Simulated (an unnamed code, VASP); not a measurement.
**One calculation of Ag, two programs**

```xyz
2
Lattice="2.7524 0.0000 0.0000 -1.3762 2.3836 0.0000 0.0000 0.0000 5.0660" Properties=species:S:1:pos:R:3 pbc="T T T"
Ag    0.0000    1.5891    1.2665
Ag    1.3762    0.7945    3.7995
```

Change from the starting cell: strain -0.040 along x and y, +0.080 along z, atoms carried along.

Alike in both runs: task single point; functional PBEsol; k mesh 24 × 24 × 14; occupations gaussian, width 0.15 eV; no spin polarisation.

|  | VASP | unnamed code |
| --- | --- | --- |
| version | VASP 6.6.1 | unnamed code |
| potentials or method | VASP PAW PBE potentials, release 64 (Ag) | scalar-relativistic, plane waves, PAW |
| plane-wave cutoff (eV) | 520 | 420 |
| valence electrons in the cell | 22 | 38 |

|  | VASP | unnamed code | unnamed code less VASP |
| --- | --- | --- | --- |
| gap on the k mesh at the Fermi level (eV) | none | none | - |
| pressure (GPa) | 2.4 | 2.7 | +0.24 |
| traceless stress, the component that is largest in VASP (GPa) | -9.42 | -9.48 | -0.066 |

VASP's potentials were made for PBE, not for PBEsol. A gap of «none» marks a metal or a gap that the smearing closes. With one functional, cell and mesh, what is left measures potentials, basis and numerics. VASP's potentials hold 22 valence electrons a cell and the unnamed code's 38, so a difference there can come from the potentials and not from the codes.

How long it took:

- unnamed code: 7.1 s of wall time on 2 threads of an Arm Neoverse V1, started by `dft run input.yaml --threads 2 --pin off --max-ram 5120MiB --backend cpu --events-out ev --progress --plain --runs-dir out`.

Each time is that of a single run on a host shared with other jobs, which can slow it. A time includes anything else that the run computed. The unnamed code was a development build.
